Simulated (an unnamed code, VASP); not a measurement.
Two plane-wave programs on CuI

```
Cu I
1.0
     0.00000    3.07227    3.07227
     3.07227    0.00000    3.07227
     3.07227    3.07227    0.00000
Cu I
1 1
Cartesian
  0.0000 0.0000 0.0000
  1.5361 1.5361 1.5361
```

Change from the starting cell: hydrostatic strain +2.0%.

Alike in both runs: task single point; functional HSE06; k mesh 6 × 6 × 6; no spin polarisation.

|  | VASP | unnamed code |
| --- | --- | --- |
| version | VASP 6.6.1 | unnamed code |
| potentials or method | VASP PAW PBE potentials, release 64 (Cu, I) | plane waves, PAW |
| plane-wave cutoff (eV) | 520 | 420 |
| occupations | gaussian, width 0.01 eV | fixed |
| valence electrons in the cell | 18 | 36 |

|  | VASP | unnamed code | unnamed code less VASP |
| --- | --- | --- | --- |
| gap on the k mesh at the Fermi level (eV) | 2.50 | 2.55 | +0.052 |
| pressure (GPa) | -1.1 | -0.8 | +0.24 |

VASP's potentials hold 18 valence electrons a cell and the unnamed code's 36, so a difference there can come from the potentials and not from the codes. The unnamed code's warnings: stress exchange threshold loose, stress scf threshold loose.

Neither program's run includes spin-orbit coupling.

How long it took:

|  | VASP | unnamed code |
| --- | --- | --- |
| wall time | not given | 226 s |
| run on | 1 core | 2 threads |
| processor | Intel Xeon Platinum 8259CL (Skylake/Cascade Lake) | not recorded |
| launch command | `mpirun -np 1 vasp_std > vasp.out` | `dft run input.yaml --threads 2 --pin off --max-ram 2211MiB --backend cpu --events-out ev --progress --plain --runs-dir out` |

Each run was timed once on a shared host, so it is rough. A time includes anything else that the run computed. The unnamed code was a development build.
